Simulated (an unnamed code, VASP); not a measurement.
# WAu in VASP and in the unnamed code

The input INCAR:

```
PREC = Accurate
ENCUT = 600
EDIFF = 1E-6
ISMEAR = -1
SIGMA = 0.05
LREAL = False
LASPH = True
NELM = 80
ALGO = Fast
ISIF = 3
LWAVE = False
LCHARG = False
GGA = PE
IVDW = 13
IBRION = 2
NSW = 60
EDIFFG = -0.01
```

KPOINTS

```
regular mesh
0
Gamma
  8 8 8
```

File POSCAR:

```
WAu
1.0
    0.0000000000      2.7479792600      2.7479792600
    2.7479792600      0.0000000000      2.7479792600
    2.7479792600      2.7479792600      0.0000000000
W Au
1 1
Direct
    0.0000000000      0.0000000000      0.0000000000
    0.7500000000      0.7500000000      0.7500000000
```

Contents of input.yaml:

```yaml
crystal:
  lattice:
    - [0.0, 2.74797926, 2.74797926]
    - [2.74797926, 0.0, 2.74797926]
    - [2.74797926, 2.74797926, 0.0]
  atoms:
    - { symbol: W, position: [0.0, 0.0, 0.0] }
    - { symbol: Au, position: [0.75, 0.75, 0.75] }
hamiltonian:
  xc: pbe
  pseudopotentials: { kind: paw }
  dispersion: d4
kpoints:
  mp_grid: { grid: [8, 8, 8] }
scf:
  occupations: { method: fermi_dirac, width: 0.05 }
output:
  forces: true
  stress: true
  eigenvalues: true
relax:
  f_tol: 0.01
  max_steps: 40
  cell: { stress_tol: 0.05 }
```

Alike in both runs: task relaxation of cell and atoms; functional PBE; dispersion D4; k mesh 8 × 8 × 8; occupations fermi-dirac, width 0.05 eV; no spin polarisation.

|  | VASP | unnamed code |
| --- | --- | --- |
| version | VASP 6.6.1 | unnamed code |
| potentials or method | VASP PAW PBE potentials, release 64 (W_sv, Au) | unnamed-code PAW |
| plane-wave cutoff (eV) | 600 | 420 |
| valence electrons in the cell | 25 | 33 |

The unnamed code gave:

| Item | Value |
| --- | --- |
| gap on the k mesh at the Fermi level, each at its own relaxed structure (eV) | none |
| relaxed volume (Å³/atom) | 23.96 |
| relaxed cell length with the largest relative difference (Å) | 4.077 |

**Question.** Which values does VASP return?

**Answer.** gap on the k mesh at the Fermi level, each at its own relaxed structure (eV): none; relaxed volume (Å³/atom): 23.98; relaxed cell length with the largest relative difference (Å): 4.078.

A gap of «none» marks a metal or a gap that the smearing closes. VASP's potentials hold 25 valence electrons a cell and the unnamed code's 33, so a difference there can come from the potentials and not from the codes.

Spin-orbit coupling is off throughout. Noted on VASP's run: the volume moved by over 15 %. Noted on the unnamed code's run: the volume moved by over 15 %; the plane-wave basis is chosen anew once the cell has moved, so the energies of steps on either side of that aren't comparable.

Time and hardware:

- unnamed code: 7.1 s of wall time on 2 threads of an Arm Neoverse V1, started by `dft run input.yaml --threads 2 --pin off --max-ram 5632MiB --backend cpu --events-out ev --progress --plain --runs-dir out`.

Each run was timed once on a host shared with other jobs, which can slow it. The unnamed code's time covers its whole relaxation, of 4 steps. The unnamed code was a development build. These times show the scale of the cost.
